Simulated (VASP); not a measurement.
Write the native input for VASP 6.6.1 that does the following.

```
Task                   : single point
Functional             : PBE
Potentials or basis    : VASP PAW PBE potentials, release 64 (Si, C)
Cutoff                 : 600 eV
k mesh                 : 12 × 12 × 6
Occupations            : gaussian, width 0.02 eV
Spin                   : no spin polarisation
Dipole correction      : no
Further INCAR settings : ALGO = Normal; EDIFF = 1e-06; NBANDS = 16
```

The structure of SiC lies in POSCAR:

```
SiC
1.0
    3.0918315560      0.0000000000      0.0000000000
   -1.5459157780      2.6776046717      0.0000000000
    0.0000000000      0.0000000000      5.0741520903
Si C
2 2
Direct
    0.3333333333      0.6666666667      0.0005800042
    0.6666666667      0.3333333333      0.5005800042
    0.3333333333      0.6666666667      0.3764199958
    0.6666666667      0.3333333333      0.8764199958
```

One way to write it, as run:

INCAR

```
PREC = Accurate ; ENCUT = 600
EDIFF = 1E-6 ; ISMEAR = 0
SIGMA = 0.02 ; LREAL = F
LASPH = T ; NELM = 120
ALGO = Normal ; ISIF = 2
LWAVE = F ; LCHARG = F
GGA = PE ; NBANDS = 16
GGA_COMPAT = F
```

KPOINTS

```
regular mesh
0
Gamma
  12 12 6
```

Potentials or basis: VASP PAW PBE potentials, release 64 (Si, C).

The run is started by

```sh
$ cat potpaw_PBE.64/Si/POTCAR potpaw_PBE.64/C/POTCAR > POTCAR
$ mpirun -np 1 vasp_std > vasp.out
```

It gave:

* Pressure: -0.2 GPa
* Band gap on the k mesh: 2.30 eV (least direct gap 3.94 eV)

Run time: 93 s on 1 thread of Intel(R) Xeon(R) Processor (Emerald Rapids), with other jobs on the host, peak memory 0.2 GiB.
